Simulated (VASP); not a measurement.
Sn3Se, 4 atoms in the cell. Symmetry: P4mm, No. 99, tetragonal system. The conventional cell has a = 4.753 Å, b = 4.753 Å, c = 4.753 Å, α = 90.00°, β = 90.00°, γ = 90.00°. Within 4.3 Å of Sn (site symmetry 2mm) lie 4 Se at 3.27 to 3.45 Å and 8 Sn at 3.36 Å. Within 4.4 Å of Sn (site symmetry 4mm) lie 8 Sn at 3.36 Å and 4 Se at 3.36 Å. Within 4.3 Å of Se (site symmetry 4mm) lie 12 Sn at 3.27 to 3.45 Å.  This cell differs from its parent crystal: all Sn atoms moved +0.125 Å, as atom 1 along Cartesian [0 1 0].

```yaml
Program: VASP 6.6.1
Task: single point
Functional: PBE
Potentials_or_basis: VASP PAW PBE potentials, release 64 (Sn_d, Se)
Cutoff: 520 eV
k_mesh: 10 × 10 × 10
Occupations: gaussian, width 0.15 eV
Spin: no spin polarisation
Dipole_correction: no
Further_INCAR_settings: ALGO = Normal; EDIFF = 1e-06; NBANDS = 32
```

Potentials or basis: VASP PAW PBE potentials, release 64 (Sn_d, Se).

Command:

```console
$ cat potpaw_PBE.64/Sn_d/POTCAR potpaw_PBE.64/Se/POTCAR > POTCAR
$ mpirun -np 1 vasp_std > vasp.out
```

Hardware: 1 thread of Intel(R) Xeon(R) Platinum 8375C CPU @ 2.90GHz (Ice Lake), on a shared host.

Task: How long does it take, and how much memory?

Result: Wall time 3.9 min on 1 thread of Intel(R) Xeon(R) Platinum 8375C CPU @ 2.90GHz (Ice Lake), on a shared host, peak memory 0.46 GiB. Counts: scf iterations 13, k points 126.
